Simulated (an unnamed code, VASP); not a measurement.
**AlIn2Sb2As in VASP and in the unnamed code**

```xyz
6
Lattice="5.3782 0.0000 0.0000 -2.6891 4.6577 0.0000 0.0000 0.0000 6.0267" Properties=species:S:1:pos:R:3 pbc="T T T"
Al    0.0000    0.0000    0.0000
In    0.0000    3.1051    3.0005
In    2.6891    1.5526    3.0262
Sb    0.0000    3.1051    6.0178
Sb    2.6891    1.5526    0.0090
As    0.0000    0.0000    3.0134
```

Change from the starting cell: species swapped into the LiCeCu2P2 type (P-3m1, No. 164).

Alike in both runs: functional PBE; k mesh 6 × 6 × 4; occupations gaussian, width 0.1 eV; no spin polarisation.

The unnamed code relaxed the structure, and its values are those at the end. VASP's run is a single point on that final structure, the one shown.

|  | VASP | unnamed code |
| --- | --- | --- |
| version | VASP 6.6.1 | unnamed code |
| potentials or method | VASP PAW PBE potentials, release 64 (Al, In_d, Sb, As) | scalar-relativistic, plane waves, PAW |
| plane-wave cutoff (eV) | 520 | 420 |
| valence electrons in the cell | 44 | 74 |

```tsv
	VASP	unnamed code	unnamed code less VASP
gap on the k mesh at the Fermi level (eV)	none	none	-
pressure (GPa)	0.1	0.1	-0.01
```

A gap of «none» marks a metal or a gap that the smearing closes. VASP's potentials hold 44 valence electrons a cell and the unnamed code's 74, so a difference there can come from the potentials and not from the codes.

Spin-orbit coupling is off throughout.

Cost of the runs:

|  | VASP | unnamed code |
| --- | --- | --- |
| wall time | not given | 130 s |
| run on | 1 core | 1 thread |
| processor | Intel Xeon 6975P-C (Granite Rapids) | Arm Neoverse V2 |
| launch command | `mpirun -np 1 vasp_std > vasp.out` | `dft run input.yaml --threads 1 --pin off --max-ram 2560MiB --backend cpu --events-out ev --progress --plain --runs-dir out` |

Each run was timed once on a shared host, so it is rough. The unnamed code's time covers its whole relaxation, of 14 steps. The unnamed code was a development build.
